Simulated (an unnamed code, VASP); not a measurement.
# SrAgSe2: VASP beside the unnamed code

The input INCAR:

```
ALGO     = Normal         # electronic algorithm
EDIFF    = 1E-6           # SCF threshold, eV
ENCUT    = 500            # plane-wave cutoff, eV
GGA      = PE             # functional
GGA_COMPAT= F            
ISIF     = 2              # what is computed and relaxed
ISMEAR   = -1             # smearing method
LASPH    = T              # aspherical terms in the spheres
LCHARG   = F              # write CHGCAR
LREAL    = F              # projectors in reciprocal space
LWAVE    = F              # write WAVECAR
NBANDS   = 43             # bands
NELM     = 120            # most SCF steps
PREC     = Accurate       # precision mode
SIGMA    = 0.1            # smearing width, eV
```

File KPOINTS:

```
k-points
0
Gamma
  3 3 3
```

POSCAR

```
SrAgSe2
1.0
    0.0000000000      6.3508320000      0.0000000000
    6.3508320000      0.0000000000      0.0000000000
    3.1754160000      3.1754160000     -5.7841160000
Ag Sr Se
2 2 4
Direct
    0.0000000000      0.0000000000      0.0000000000
    0.7500000000      0.2500000000      0.5000000000
    0.5000000000      0.5000000000      0.0000000000
    0.2500000000      0.7500000000      0.5000000000
    0.3750000000      0.3950000000      0.7500000000
    0.6050000000      0.1250000000      0.2500000000
    0.8750000000      0.8550000000      0.7500000000
    0.1450000000      0.6250000000      0.2500000000
```

Input for the unnamed code:

```yaml
crystal:
  lattice:
    - [0.0, 6.350832, 0.0]
    - [6.350832, 0.0, 0.0]
    - [3.175416, 3.175416, -5.784116]
  atoms:
    - { symbol: Ag, position: [0.0, 0.0, 0.0] }
    - { symbol: Ag, position: [0.75, 0.25, 0.5] }
    - { symbol: Sr, position: [0.5, 0.5, 0.0] }
    - { symbol: Sr, position: [0.25, 0.75, 0.5] }
    - { symbol: Se, position: [0.375, 0.395, 0.75] }
    - { symbol: Se, position: [0.605, 0.125, 0.25] }
    - { symbol: Se, position: [0.875, 0.855, 0.75] }
    - { symbol: Se, position: [0.145, 0.625, 0.25] }
  symmetry: { tolerance: 0.0003 }
kpoints:
  mp_grid: { grid: [3, 3, 3], shift: [0, 0, 0] }
magnetization:
  spin_polarized: false
scf:
  occupations: { method: fermi_dirac }
hamiltonian:
  pseudopotentials: { kind: paw }
  xc: pbe
basis:
  ecutwfc: 420
output:
  forces: true
  stress: true
  eigenvalues: true
  write_density: true
  write_potential: true
  elf: true
  volumetric_format: npy
```

Alike in both runs: task single point; functional PBE; k mesh 3 × 3 × 3; no spin polarisation.

|  | VASP | unnamed code |
| --- | --- | --- |
| version | VASP 6.6.1 | unnamed code |
| potentials or method | VASP PAW PBE potentials, release 64 (Ag, Sr_sv, Se) | PAW plane waves |
| plane-wave cutoff (eV) | 500 | 420 |
| occupations | fermi-dirac, width 0.1 eV | fermi-dirac |
| valence electrons in the cell | 66 | 122 |

VASP gave:

| Item | Value |
| --- | --- |
| gap on the k mesh at the Fermi level (eV) | none |
| pressure (GPa) | 11.2 |
| traceless stress, the component that is largest in VASP (GPa) | -0.66 |
| rms of the force components (eV/Å) | 1.470 |

Q: Which values does the unnamed code return?

A: gap on the k mesh at the Fermi level (eV): none; pressure (GPa): 10.9; traceless stress, the component that is largest in VASP (GPa): -0.64; rms of the force components (eV/Å): 1.447.

Atom by atom the forces differ by 0.023 eV/Å (rms over components). A gap of «none» marks a metal or a gap that the smearing closes. VASP's potentials hold 66 valence electrons a cell and the unnamed code's 122, so a difference there can come from the potentials and not from the codes.

The k mesh is coarse, so the values compare programs but aren't converged.

How long it took:

|  | VASP | unnamed code |
| --- | --- | --- |
| wall time | not given | 15 s |
| run on | 1 core | 1 thread |
| processor | AMD EPYC 7R43 (Zen 3) | Arm Neoverse V1 |
| launch command | `mpirun -np 1 vasp_std > vasp.out` | `dft run input.yaml --threads 1 --pin off --max-ram 2560MiB --backend cpu --events-out ev --progress --plain --runs-dir out` |

Each time is that of a single run on a host shared with other jobs, which can slow it. A run may also have computed things that aren't shown. The unnamed code was a development build. These times show the scale of the cost.
